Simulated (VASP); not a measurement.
# Ru (Fd-3m) in VASP: a series of runs, part 3 of 3

VASP 6.6.1. Earlier steps stand in the parts before.

**5. Electric field gradients, PBE (volume scaled by 1.02)**

Contents of INCAR:

```
SYSTEM = Ru
  ALGO = Normal
  EDIFF = 1E-8
  ENCUT = 520
  GGA = PE
  ISIF = 2
  ISMEAR = -1
  LASPH = .True.
  LCHARG = .False.
  LEFG = .True.
  LREAL = .False.
  LWAVE = .False.
  NBANDS = 21
  NELM = 60
  PREC = Accurate
  SIGMA = 0.03
```

Contents of KPOINTS:

```
k-points
0
Gamma
  10 10 10
  0 0 0
```

Contents of POSCAR:

```
Ru
1.0
    0.0000000000      2.7450456750      2.7450456750
    2.7450456750      0.0000000000      2.7450456750
    2.7450456750      2.7450456750      0.0000000000
Ru
2
Direct
    0.0000000000      0.0000000000      0.0000000000
    0.2500000000      0.2500000000      0.2500000000
```

Potentials or basis: VASP PAW PBE potentials, release 64 (Ru_pv).

Started as:

```sh
$ cat potpaw_PBE.64/Ru_pv/POTCAR > POTCAR
$ mpirun -np 1 vasp_std > vasp.out
```

OUTCAR:

```text
SYSTEM = Ru
   EDIFF = 1E-8
   ENCUT = 520
   GGA = PE
   ISIF = 2
   ISMEAR = -1
   LASPH = .True.
   LREAL = .False.
   NELM = 60
   PREC = Accurate

 ion  position               nearest neighbor table
   1  0.000  0.000  0.000-   2 2.38   2 2.38   2 2.38   2 2.38
   2  0.250  0.250  0.250-   1 2.38   1 2.38   1 2.38   1 2.38

  LATTYP: Found a face centered cubic cell.
 ALAT       =     5.4900913500

  Lattice vectors:

 A1 = (   0.0000000000,   2.7450456750,   2.7450456750)
 A2 = (   2.7450456750,   0.0000000000,   2.7450456750)
 A3 = (   2.7450456750,   2.7450456750,   0.0000000000)

Analysis of symmetry for initial positions (statically):
=====================================================================
 Subroutine PRICEL returns:
 Original cell was already a primitive cell.

 Routine SETGRP: Setting up the symmetry group for a
 face centered cubic supercell.

 Subroutine GETGRP returns: Found 48 space group operations
 (whereof 24 operations were pure point group operations)
 out of a pool of 48 trial point group operations.

The static configuration has the point symmetry T_d .
 The point group associated with its full space group is O_h .

Analysis of symmetry for dynamics (positions and initial velocities):
=====================================================================
 Subroutine PRICEL returns:
 Original cell was already a primitive cell.

 Routine SETGRP: Setting up the symmetry group for a
 face centered cubic supercell.

 Subroutine GETGRP returns: Found 48 space group operations
 (whereof 24 operations were pure point group operations)
 out of a pool of 48 trial point group operations.

The dynamic configuration has the point symmetry T_d .
[... 150 lines left out ...]
 val. band max:        6.7208547293   @ k =   0.2000   0.2000   0.0000
 cond. band min:       6.7917891209   @ k =   0.4000   0.3000   0.0000
 fundamental gap:      0.0709343916
 Fermi energy:         6.7823306379

 k-point     1 :       0.0000    0.0000    0.0000
  band No.  band energies     occupation
      1     -36.3051      2.00000
      2     -36.3051      2.00000
      3     -36.3051      2.00000
      4     -35.4770      2.00000
      5     -35.4770      2.00000
      6     -35.4770      2.00000
[... 565 lines left out ...]
     20      13.5787      0.00000
     21      17.6481      0.00000

 [... further k-points ...]
[... 5 lines left out ...]
  --------------------------------------------------------------------------------------
  -------------------------------------------------------------------------------------
  Total       -0.7400150     -0.7400150     -0.7400150      0.0000000      0.0000000      0.0000000
  in kB      -28.6597486    -28.6597486    -28.6597486      0.0000000      0.0000000      0.0000000
  external PRESSURE =     -28.6597486 kB  Pullay stress =       0.0000000 kB

 VOLUME and BASIS-vectors are now :
 -----------------------------------------------------------------------------
  energy-cutoff  :      520.00
  volume of cell :       41.37
      direct lattice vectors                 reciprocal lattice vectors
     0.000000000  2.745045675  2.745045675    -0.182146332  0.182146332  0.182146332
     2.745045675  0.000000000  2.745045675     0.182146332 -0.182146332  0.182146332
     2.745045675  2.745045675  0.000000000     0.182146332  0.182146332 -0.182146332

 POSITION                                       TOTAL-FORCE (eV/Angst)
 -----------------------------------------------------------------------------------
      0.00000      0.00000      0.00000        -0.000000     -0.000000     -0.000000
      1.37252      1.37252      1.37252         0.000000      0.000000      0.000000
 -----------------------------------------------------------------------------------
    total drift:                                0.000000     -0.000000      0.000000

  FREE ENERGIE OF THE ION-ELECTRON SYSTEM (eV)
  ---------------------------------------------------
  free  energy   TOTEN  =       -16.0906292724 eV

  energy  without entropy=      -16.0860491907  energy(sigma->0) =      -16.08833923

 Electric field gradients (V/A^2)
---------------------------------------------------------------------
 ion       V_xx      V_yy      V_zz      V_xy      V_xz      V_yz
---------------------------------------------------------------------
   1       0.000     0.000     0.000     0.001     0.001     0.001
   2       0.000    -0.000     0.000     0.001     0.001     0.001
---------------------------------------------------------------------

 Electric field gradients after diagonalization (V/A^2)
 (convention: |V_zz| > |V_xx| > |V_yy|)
----------------------------------------------------------------------
 ion       V_xx      V_yy      V_zz     asymmetry (V_yy - V_xx)/ V_zz
----------------------------------------------------------------------
   1      -0.001    -0.001     0.001       0.000
   2      -0.001    -0.001     0.001       0.000
----------------------------------------------------------------------

           NMR quadrupolar parameters

 Cq : quadrupolar parameter    Cq=e*Q*V_zz/h
 eta: asymmetry parameters     (V_yy - V_xx)/ V_zz
 Q  : nuclear electric quadrupole moment in mb (millibarn)
----------------------------------------------------------------------
 ion       Cq(MHz)       eta       Q (mb)
----------------------------------------------------------------------
   1       0.000       0.000       1.000
   2       0.000       0.000       1.000
----------------------------------------------------------------------
```

It took 76 s on 1 thread of Intel Xeon 8259CL, shared host; peak memory 0.18 GiB.

What came out:

| Property | Result |
| --- | --- |
| Free energy | -16.0906 eV |
| Pressure | -2.9 GPa |
| Band gap on the k mesh | zero (band 14 reaches 7.24 eV, above the bottom of band 15 at 6.30 eV) |

Caveat: without QUAD_EFG the Cq values of the log hold for a quadrupole moment of 1 mb, not for the nuclei.

**6. Electric field gradients, PBE (volume scaled by 1.06)**

Contents of INCAR:

```
ALGO = Normal ; EDIFF = 1E-8
ENCUT = 520 ; GGA = PE
ISIF = 2 ; ISMEAR = -1
LASPH = T ; LCHARG = F
LEFG = T ; LREAL = F
LWAVE = F ; NBANDS = 21
NELM = 60 ; PREC = Accurate
SIGMA = 0.03
```

Contents of KPOINTS:

```
k-points
0
Gamma
  10 10 10
```

Contents of POSCAR:

```
Ru
1.0
    0.0000000000      2.7804695263      2.7804695263
    2.7804695263      0.0000000000      2.7804695263
    2.7804695263      2.7804695263      0.0000000000
Ru
2
Direct
    0.0000000000      0.0000000000      0.0000000000
    0.2500000000      0.2500000000      0.2500000000
```

Potentials or basis: VASP PAW PBE potentials, release 64 (Ru_pv).

Started as:

```sh
$ cat potpaw_PBE.64/Ru_pv/POTCAR > POTCAR
$ mpirun -np 1 vasp_std > vasp.out
```

OUTCAR:

```text
EDIFF = 1E-8
   ENCUT = 520
   GGA = PE
   ISIF = 2
   ISMEAR = -1
   LASPH = T
   LREAL = F
   NELM = 60
   PREC = Accurate

 ion  position               nearest neighbor table
   1  0.000  0.000  0.000-   2 2.41   2 2.41   2 2.41   2 2.41
   2  0.250  0.250  0.250-   1 2.41   1 2.41   1 2.41   1 2.41

  LATTYP: Found a face centered cubic cell.
 ALAT       =     5.5609390526

  Lattice vectors:

 A1 = (   0.0000000000,   2.7804695263,   2.7804695263)
 A2 = (   2.7804695263,   0.0000000000,   2.7804695263)
 A3 = (   2.7804695263,   2.7804695263,   0.0000000000)

Analysis of symmetry for initial positions (statically):
=====================================================================
 Subroutine PRICEL returns:
 Original cell was already a primitive cell.

 Routine SETGRP: Setting up the symmetry group for a
 face centered cubic supercell.

 Subroutine GETGRP returns: Found 48 space group operations
[... 765 lines left out ...]
  volume of cell :       42.99
      direct lattice vectors                 reciprocal lattice vectors
     0.000000000  2.780469526  2.780469526    -0.179825744  0.179825744  0.179825744
     2.780469526  0.000000000  2.780469526     0.179825744 -0.179825744  0.179825744
     2.780469526  2.780469526  0.000000000     0.179825744  0.179825744 -0.179825744

 POSITION                                       TOTAL-FORCE (eV/Angst)
 -----------------------------------------------------------------------------------
      0.00000      0.00000      0.00000         0.000000      0.000000     -0.000000
      1.39023      1.39023      1.39023        -0.000000     -0.000000      0.000000
 -----------------------------------------------------------------------------------
    total drift:                                0.000000     -0.000000      0.000000

  FREE ENERGIE OF THE ION-ELECTRON SYSTEM (eV)
  ---------------------------------------------------
  free  energy   TOTEN  =       -16.0347168897 eV

  energy  without entropy=      -16.0298651903  energy(sigma->0) =      -16.03229104

 Electric field gradients (V/A^2)
---------------------------------------------------------------------
 ion       V_xx      V_yy      V_zz      V_xy      V_xz      V_yz
---------------------------------------------------------------------
   1      -0.000    -0.000    -0.000     0.001     0.001     0.001
   2      -0.000    -0.000    -0.000     0.001     0.001     0.001
---------------------------------------------------------------------

 Electric field gradients after diagonalization (V/A^2)
 (convention: |V_zz| > |V_xx| > |V_yy|)
----------------------------------------------------------------------
 ion       V_xx      V_yy      V_zz     asymmetry (V_yy - V_xx)/ V_zz
----------------------------------------------------------------------
   1      -0.001    -0.001     0.003       0.000
   2      -0.001    -0.001     0.003       0.000
----------------------------------------------------------------------

           NMR quadrupolar parameters

 Cq : quadrupolar parameter    Cq=e*Q*V_zz/h
 eta: asymmetry parameters     (V_yy - V_xx)/ V_zz
 Q  : nuclear electric quadrupole moment in mb (millibarn)
----------------------------------------------------------------------
 ion       Cq(MHz)       eta       Q (mb)
----------------------------------------------------------------------
   1       0.000       0.000       1.000
   2       0.000       0.000       1.000
----------------------------------------------------------------------
```

It took 66 s on 1 thread of Intel Xeon 8259CL, shared host; peak memory 0.18 GiB.

What came out:

```yaml
Free_energy: -16.0347 eV
Pressure: -8.1 GPa
Band_gap_on_the_k_mesh: zero (band 14 reaches 6.75 eV, above the bottom of band 15 at 5.85 eV)
```

Levels at points of the mesh, in eV from the Fermi level:
| k point | band 10 | band 11 | band 12 | band 13 | band 14 | band 15 | band 16 | band 17 | band 18 | band 19 |
| --- | --- | --- | --- | --- | --- | --- | --- | --- | --- | --- |
| (0.00, 0.00, 0.00) | -3.00 | -3.00 | -3.00 | -0.44 | -0.44 | -0.44 | 1.67 | 1.67 | 10.96 | 10.96 |
| (0.50, 0.00, 0.00) | -3.17 | -3.17 | -3.05 | -0.30 | 0.18 | 0.18 | 1.27 | 1.27 | 2.84 | 9.93 |
| (0.50, 0.50, 0.00) | -3.17 | -1.37 | -1.37 | -1.15 | -1.15 | 1.54 | 1.54 | 3.17 | 3.17 | 5.05 |

Caveat: without QUAD_EFG the Cq values of the log hold for a quadrupole moment of 1 mb, not for the nuclei.

**7. The runs side by side**

```tsv
cell	gap on the mesh (eV)	pressure (GPa)
a = 3.778 Å, angles 60.0°, 2 atoms	none	12.0
a = 3.831 Å, angles 60.0°, 2 atoms	none	3.8
a = 3.857 Å, angles 60.0°, 2 atoms	none	0.3
a = 3.882 Å, angles 60.0°, 2 atoms	none	-2.9
a = 3.932 Å, angles 60.0°, 2 atoms	none	-8.1
```

Alike in all rows: task electric field gradients; level PBE; potentials or basis VASP PAW PBE potentials, release 64 (Ru_pv); no spin polarisation; k mesh 10 × 10 × 10; cutoff (eV) 520; smearing fermi-dirac 0.03 eV.

Absolute energies hang on the potentials; compare differences alone.
